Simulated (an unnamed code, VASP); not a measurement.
**WS2: VASP beside the unnamed code**

Contents of INCAR:

```
PREC = Accurate
ENCUT = 500
EDIFF = 1E-7
ISMEAR = 0
SIGMA = 0.02
LREAL = False
LASPH = True
NELM = 120
ALGO = Normal
ISIF = 3
LWAVE = False
LCHARG = False
GGA = PE
IBRION = 2
NSW = 100
EDIFFG = -0.01
GGA_COMPAT = False
NELMIN = 4
```

The input KPOINTS:

```
regular mesh
0
Gamma
  12 12 2
```

POSCAR

```
WS2
1.0
    3.1842228922      0.0000000000      0.0000000000
   -1.5921114461      2.7576179160      0.0000000000
    0.0000000000      0.0000000000     12.9782823600
W S
2 4
Direct
    0.3333333300      0.6666666700      0.2500000000
    0.6666666700      0.3333333300      0.7500000000
    0.3333333300      0.6666666700      0.6298049400
    0.6666666700      0.3333333300      0.1298049400
    0.3333333300      0.6666666700      0.8701950600
    0.6666666700      0.3333333300      0.3701950600
```

Input for the unnamed code:

```yaml
crystal:
  lattice:
    - [3.1842228922, 0.0, 0.0]
    - [-1.5921114461, 2.757617916, 0.0]
    - [0.0, 0.0, 12.97828236]
  atoms:
    - { symbol: W, position: [0.33333333, 0.66666667, 0.25] }
    - { symbol: W, position: [0.66666667, 0.33333333, 0.75] }
    - { symbol: S, position: [0.33333333, 0.66666667, 0.62980494] }
    - { symbol: S, position: [0.66666667, 0.33333333, 0.12980494] }
    - { symbol: S, position: [0.33333333, 0.66666667, 0.87019506] }
    - { symbol: S, position: [0.66666667, 0.33333333, 0.37019506] }
basis:
  ecutwfc: 420
kpoints:
  mp_grid: { grid: [12, 12, 2] }
hamiltonian:
  xc: pbe
scf:
  occupations: { method: gaussian, width: 0.02 }
output:
  forces: true
  stress: true
  eigenvalues: true
relax:
  adjacent_minimum: "off"
  f_tol: 0.01
  max_steps: 80
  cell: { stress_tol: 0.05 }
```

Alike in both runs: task relaxation of cell and atoms; functional PBE; k mesh 12 × 12 × 2; occupations gaussian, width 0.02 eV; no spin polarisation.

|  | VASP | unnamed code |
| --- | --- | --- |
| version | VASP 6.6.1 | unnamed code |
| potentials or method | VASP PAW PBE potentials, release 64 (W_sv, S) | scalar-relativistic, plane waves, PAW |
| plane-wave cutoff (eV) | 500 | 420 |
| valence electrons in the cell | 52 | 52 |

|  | VASP | unnamed code | unnamed code less VASP |
| --- | --- | --- | --- |
| gap on the k mesh at the Fermi level, each at its own relaxed structure (eV) | 1.58 | 1.63 | +0.047 |
| relaxed volume (Å³/atom) | 21.06 | 21.81 | +0.745 |
| relaxed length of the cell vector where the two differ most in proportion (Å) | 14.358 | 14.869 | +0.5104 |

Neither program's run includes spin-orbit coupling.

How long it took:

- unnamed code: 107 s of wall time on 1 thread of an Arm Neoverse V2, started by `dft run input.yaml --threads 1 --pin off --max-ram 2560MiB --backend cpu --events-out ev --progress --plain --runs-dir out`.

Each run was timed once on a host shared with other jobs, which can slow it. The unnamed code's time covers its whole relaxation, of 12 steps. The unnamed code was a development build.
